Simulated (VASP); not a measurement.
# AlCo3 (Pm-3m) in VASP: a series of runs

AlCo3 is run at these levels: r2SCAN, PBEsol; tasks: single point.

All numbers are computed with VASP 6.6.1; they aren't measurements. Logs are shortened: lines on timing, memory, paths and dates and some standing lists are left out, and cuts for length are marked.

## (1) The cell of the first run

Symmetry: Pm-3m, No. 221, cubic system. The conventional cell has a = 3.586 Å, b = 3.586 Å, c = 3.586 Å, α = 90.00°, β = 90.00°, γ = 90.00°. Within 3.3 Å of Al (site symmetry m-3m) lie 12 Co at 2.54 Å. Co (site symmetry 4/mmm) has 4 Al at 2.54 Å and 8 Co at 2.54 Å within 3.3 Å.

## (2) Single point, r2SCAN, collinear spin, ferromagnetic start

Input file POSCAR:

```
AlCo3
1.0
    3.5863804090      0.0000000000      0.0000000000
    0.0000000000      3.5863804090      0.0000000000
    0.0000000000      0.0000000000      3.5863804090
Al Co
1 3
Direct
    0.0000000000      0.0000000000      0.0000000000
    0.5000000000      0.5000000000      0.0000000000
    0.5000000000      0.0000000000      0.5000000000
    0.0000000000      0.5000000000      0.5000000000
```

Input file INCAR.step1:

```
PREC = Accurate ; ENCUT = 520
ISMEAR = 0 ; SIGMA = 0.1
LREAL = False ; LASPH = True
NELM = 150 ; ISPIN = 2
MAGMOM = 0 1.48 1.48 1.48 ; LMAXMIX = 4
NBANDS = 27 ; GGA = PE
ALGO = Normal ; EDIFF = 1E-4
LWAVE = True ; LCHARG = False
```

Input file INCAR.step2:

```
PREC = Accurate ; ENCUT = 520
EDIFF = 1E-6 ; ISMEAR = 0
SIGMA = 0.1 ; LREAL = False
LASPH = True ; NELM = 150
ALGO = Normal ; ISIF = 2
LWAVE = False ; LCHARG = True
ISPIN = 2 ; MAGMOM = 0 1.48 1.48 1.48
LORBIT = 11 ; LMAXMIX = 4
METAGGA = R2SCAN ; LMIXTAU = True
LELF = True ; LVHAR = True
NBANDS = 27 ; ISTART = 1
```

Input file KPOINTS:

```
Automatic mesh
0
Gamma
  12 12 12
```

Potentials or basis: VASP PAW PBE potentials, release 64 (Al, Co).

On the command line:

```
cat potpaw_PBE.64/Al/POTCAR potpaw_PBE.64/Co/POTCAR > POTCAR
cp INCAR.step1 INCAR
mpirun -np 1 vasp_std > vasp.out
cp INCAR.step2 INCAR
mpirun -np 1 vasp_std > vasp.out
```

OUTCAR:

```text
PREC = Accurate
   ENCUT = 520
   EDIFF = 1E-6
   ISMEAR = 0
   LREAL = False
   LASPH = True
   NELM = 150
   ISIF = 2
   ISPIN = 2
   LORBIT = 11
   METAGGA = R2SCAN
   ISTART = 1

 ion  position               nearest neighbor table
   1  0.000  0.000  0.000-   2 2.54   3 2.54   4 2.54   3 2.54   4 2.54   2 2.54   4 2.54   4 2.54
                             2 2.54   3 2.54   3 2.54   2 2.54
   2  0.500  0.500  0.000-   1 2.54   3 2.54   4 2.54   3 2.54   4 2.54   1 2.54   3 2.54   3 2.54
                             1 2.54   4 2.54   4 2.54   1 2.54
   3  0.500  0.000  0.500-   1 2.54   2 2.54   4 2.54   1 2.54   2 2.54   2 2.54   4 2.54   2 2.54
                             1 2.54   4 2.54   1 2.54   4 2.54
   4  0.000  0.500  0.500-   1 2.54   2 2.54   3 2.54   1 2.54   2 2.54   1 2.54   3 2.54   1 2.54
                             2 2.54   3 2.54   2 2.54   3 2.54

  LATTYP: Found a simple cubic cell.
 ALAT       =     3.5863804090

  Lattice vectors:

 A1 = (   3.5863804090,   0.0000000000,   0.0000000000)
 A2 = (   0.0000000000,   3.5863804090,   0.0000000000)
 A3 = (   0.0000000000,   0.0000000000,   3.5863804090)

Analysis of symmetry for initial positions (statically):
=====================================================================
 Subroutine PRICEL returns:
 Original cell was already a primitive cell.

 Routine SETGRP: Setting up the symmetry group for a
 simple cubic supercell.

 Subroutine GETGRP returns: Found 48 space group operations
 (whereof 48 operations were pure point group operations)
 out of a pool of 48 trial point group operations.

The static configuration has the point symmetry O_h .

Analysis of symmetry for dynamics (positions and initial velocities):
=====================================================================
 Subroutine PRICEL returns:
 Original cell was already a primitive cell.

 Routine SETGRP: Setting up the symmetry group for a
 simple cubic supercell.

 Subroutine GETGRP returns: Found 48 space group operations
 (whereof 48 operations were pure point group operations)
 out of a pool of 48 trial point group operations.

The dynamic configuration has the point symmetry O_h .

Analysis of structural, dynamic, and magnetic symmetry:
=====================================================================
 Subroutine PRICEL returns:
 Original cell was already a primitive cell.

 Routine SETGRP: Setting up the symmetry group for a
 simple cubic supercell.

 Subroutine GETGRP returns: Found 48 space group operations
 (whereof 48 operations were pure point group operations)
 out of a pool of 48 trial point group operations.

The overall configuration has the point symmetry O_h .
[... 133 lines left out ...]
   LRPA    =     F    only Hartree local field effects (RPA)
 spin polarized calculation
 Gauss-broadening in eV      SIGMA  =   0.10
  energy-cutoff  :      520.00
  volume of cell :       46.13
 maximum number of plane-waves:      1261
 NGX is ok and might be reduce to    28

 number of electron      30.0000031 magnetization       4.5460538

 Free energy of the ion-electron system (eV)
  ---------------------------------------------------
  ext. energy  EPLUGINS =         0.00000000
  ---------------------------------------------------
  free energy    TOTEN  =       -47.15542118 eV

  energy without entropy =      -47.14388405  energy(sigma->0) =      -47.14965261

 E-fermi :  10.2921     XC(G=0): -13.7451

 val. band max:       10.2884478554   @ k =   0.4167   0.1667   0.0000
 cond. band min:      10.2933110961   @ k =   0.3333   0.3333   0.0833
 fundamental gap:      0.0048632407
 Fermi energy:        10.2921019532

 spin component 1

 k-point     1 :       0.0000    0.0000    0.0000
  band No.  band energies     occupation
      1      -0.4942      1.00000
      2       4.1069      1.00000
      3       5.1960      1.00000
      4       5.1960      1.00000
      5       5.8751      1.00000
      6       5.8751      1.00000
[... 709 lines left out ...]
     26      23.0004      0.00000
     27      23.6460      0.00000

 [... further k-points ...]

 spin component 2

 k-point     1 :       0.0000    0.0000    0.0000
  band No.  band energies     occupation
      1      -0.7157      1.00000
      2       6.2806      1.00000
      3       6.8723      1.00000
      4       6.8730      1.00000
      5       6.8730      1.00000
      6       7.2078      1.00000
[... 709 lines left out ...]
     26      23.5352      0.00000
     27      23.8178      0.00000

 [... further k-points ...]

------------------------ aborting loop because EDIFF is reached ----------------------------------------

  FORCE on cell =-STRESS in cart. coord.  units (eV):
  Direction    XX          YY          ZZ          XY          YZ          ZX
  --------------------------------------------------------------------------------------
  -------------------------------------------------------------------------------------
  Total       -0.0545518     -0.0545518     -0.0545518      0.0000000      0.0000000      0.0000000
  in kB       -1.8947430     -1.8947430     -1.8947430      0.0000000      0.0000000      0.0000000
  external PRESSURE =      -1.8947430 kB  Pullay stress =       0.0000000 kB

 VOLUME and BASIS-vectors are now :
 -----------------------------------------------------------------------------
  energy-cutoff  :      520.00
  volume of cell :       46.13
      direct lattice vectors                 reciprocal lattice vectors
     3.586380409  0.000000000  0.000000000     0.278832663  0.000000000  0.000000000
     0.000000000  3.586380409  0.000000000     0.000000000  0.278832663  0.000000000
     0.000000000  0.000000000  3.586380409     0.000000000  0.000000000  0.278832663

 POSITION                                       TOTAL-FORCE (eV/Angst)
 -----------------------------------------------------------------------------------
      0.00000      0.00000      0.00000         0.000000      0.000000      0.000000
      1.79319      1.79319      0.00000         0.000000      0.000000      0.000000
      1.79319      0.00000      1.79319         0.000000      0.000000      0.000000
      0.00000      1.79319      1.79319         0.000000      0.000000      0.000000
 -----------------------------------------------------------------------------------
    total drift:                                0.000000      0.000000      0.000000

  FREE ENERGIE OF THE ION-ELECTRON SYSTEM (eV)
  ---------------------------------------------------
  free  energy   TOTEN  =       -47.1554211784 eV

  energy  without entropy=      -47.1438840487  energy(sigma->0) =      -47.14965261

 total charge

# of ion       s       p       d       tot
------------------------------------------
    1        0.409   0.431   0.000   0.840
    2        0.481   0.551   7.267   8.299
    3        0.481   0.551   7.267   8.299
    4        0.481   0.551   7.267   8.299
--------------------------------------------------
tot          1.853   2.082  21.801  25.736

 magnetization (x)

# of ion       s       p       d       tot
------------------------------------------
    1       -0.001  -0.035   0.000  -0.037
    2        0.013  -0.008   1.585   1.591
    3        0.013  -0.008   1.585   1.591
    4        0.013  -0.008   1.585   1.591
--------------------------------------------------
tot          0.039  -0.058   4.755   4.735
```

OUTCAR.step1:

```text
PREC = Accurate
   ENCUT = 520
   ISMEAR = 0
   LREAL = False
   LASPH = True
[... 1693 lines left out ...]
      0.00000      0.00000      0.00000         0.000000      0.000000      0.000000
      1.79319      1.79319      0.00000         0.000000      0.000000      0.000000
      1.79319      0.00000      1.79319         0.000000      0.000000      0.000000
      0.00000      1.79319      1.79319         0.000000      0.000000      0.000000
 -----------------------------------------------------------------------------------
    total drift:                                0.000000      0.000000      0.000000

  FREE ENERGIE OF THE ION-ELECTRON SYSTEM (eV)
  ---------------------------------------------------
  free  energy   TOTEN  =       -25.5794395922 eV

  energy  without entropy=      -25.5479811672  energy(sigma->0) =      -25.56371038
```

OSZICAR.step1:

```text
N       E                     dE             d eps       ncg     rms          rms(c)
DAV:   1     0.177750353969E+03    0.17775E+03   -0.12258E+04  9144   0.131E+03
DAV:   2    -0.198203391010E+02   -0.19757E+03   -0.18255E+03  9105   0.273E+02
DAV:   3    -0.298128769299E+02   -0.99925E+01   -0.93607E+01 10049   0.798E+01
DAV:   4    -0.300044703035E+02   -0.19159E+00   -0.19125E+00 10918   0.101E+01
DAV:   5    -0.300126370446E+02   -0.81667E-02   -0.81659E-02 11866   0.183E+00    0.195E+01
DAV:   6    -0.298326758701E+02    0.17996E+00   -0.36713E+01 10617   0.969E+01    0.179E+01
DAV:   7    -0.255964527445E+02    0.42362E+01   -0.11727E+01 10720   0.524E+01    0.389E+00
DAV:   8    -0.255982752284E+02   -0.18225E-02   -0.21837E-01 10708   0.371E+00    0.240E+00
DAV:   9    -0.255875485987E+02    0.10727E-01   -0.27754E-02 12367   0.189E+00    0.932E-01
DAV:  10    -0.255790564717E+02    0.84921E-02   -0.70293E-03 12137   0.929E-01    0.437E-01
DAV:  11    -0.255792773286E+02   -0.22086E-03   -0.23886E-03 11382   0.664E-01    0.182E-01
DAV:  12    -0.255794226307E+02   -0.14530E-03   -0.32017E-04  7646   0.206E-01    0.677E-02
DAV:  13    -0.255794395922E+02   -0.16962E-04   -0.57522E-05  4965   0.773E-02
   1 F= -.25579440E+02 E0= -.25563710E+02  d E =-.314584E-01  mag=     3.8659
```

It took 5.5 min on 1 thread of Intel Xeon 6975P-C (Granite Rapids), shared host; peak memory 0.28 GiB.

What came out:

```yaml
Free_energy: -47.1554 eV
Pressure: -0.2 GPa
Net_moment: 4.55 μB per cell
Site_moments: Al -0.04; Co +1.59 μB
Valence_electrons_inside_the_program's_atomic_spheres: Al 0.84; Co 8.30
```

Caveat: the PAW data sets were made with another functional, which shifts forces and pressure a little.

## (3) Single point, PBEsol, collinear spin, ferromagnetic start

This run uses another cell than the first one, of 12.56 Å³/atom.

Input file INCAR:

```
SYSTEM = AlCo3
  ALGO = Normal
  EDIFF = 1E-6
  ENCUT = 520
  GGA = PS
  ISIF = 2
  ISMEAR = 0
  ISPIN = 2
  LASPH = .TRUE.
  LCHARG = .FALSE.
  LMAXMIX = 4
  LORBIT = 11
  LREAL = .FALSE.
  LWAVE = .FALSE.
  MAGMOM = 0 3 3 3
  NBANDS = 27
  NELM = 150
  PREC = Accurate
  SIGMA = 0.1
```

Input file KPOINTS:

```
k-points
0
G
  12 12 12
  0 0 0
```

Input file POSCAR:

```
AlCo3
1.0
    3.6903477342      0.0000000000      0.0000000000
    0.0000000000      3.6903477342      0.0000000000
    0.0000000000      0.0000000000      3.6903477342
Al Co
1 3
Direct
    0.0000000000      0.0000000000      0.0000000000
    0.5000000000      0.5000000000      0.0000000000
    0.5000000000      0.0000000000      0.5000000000
    0.0000000000      0.5000000000      0.5000000000
```

Potentials or basis: VASP PAW PBE potentials, release 64 (Al, Co).

On the command line:

```
cat potpaw_PBE.64/Al/POTCAR potpaw_PBE.64/Co/POTCAR > POTCAR
mpirun -np 1 vasp_std > vasp.out
```

It took 3.3 min on 1 thread of Intel Xeon Platinum 8488C (Sapphire Rapids), shared host; peak memory 0.28 GiB.

Results (log left out):

```
Free energy                                           : -27.5704 eV
Pressure                                              : -20.7 GPa
Band gap on the k mesh                                : zero (filled and empty bands overlap)
Net moment                                            : 3.98 μB per cell
Site moments                                          : Al -0.04; Co +1.38 μB
Valence electrons inside the program's atomic spheres : Al 0.77; Co 8.13
```

Levels at points of the mesh, in eV from the Fermi level:
Spin up:
| k point | band 14 | band 15 | band 16 | band 17 | band 18 | band 19 | band 20 | band 21 |
| --- | --- | --- | --- | --- | --- | --- | --- | --- |
| (0.00, 0.00, 0.00) | -0.39 | -0.39 | -0.39 | 0.71 | 0.71 | 0.71 | 6.05 | 6.05 |
| (0.50, 0.00, 0.00) | -1.47 | -1.43 | -1.06 | -0.39 | 4.94 | 4.94 | 5.17 | 5.17 |
| (0.50, 0.50, 0.00) | -1.59 | -1.24 | -1.24 | -0.81 | 0.47 | 0.47 | 7.35 | 7.63 |
| (0.50, 0.50, 0.50) | -1.33 | -1.33 | -0.57 | -0.57 | -0.57 | -0.27 | 2.68 | 3.60 |
Spin down:
```csv
k point,band 11,band 12,band 13,band 14,band 15,band 16
"(0.00, 0.00, 0.00)",0.53,0.53,0.70,0.70,0.70,0.89
"(0.50, 0.00, 0.00)",-0.69,-0.19,-0.19,-0.17,0.04,0.60
"(0.50, 0.50, 0.00)",-0.32,-0.31,-0.25,-0.25,0.08,0.09
"(0.50, 0.50, 0.50)",-0.26,-0.26,-0.26,-0.18,-0.04,-0.04
```

Caveat: the cell stands under tension; the PAW data sets were made with another functional, which shifts forces and pressure a little.

(Part 1 of 2 ends here.)
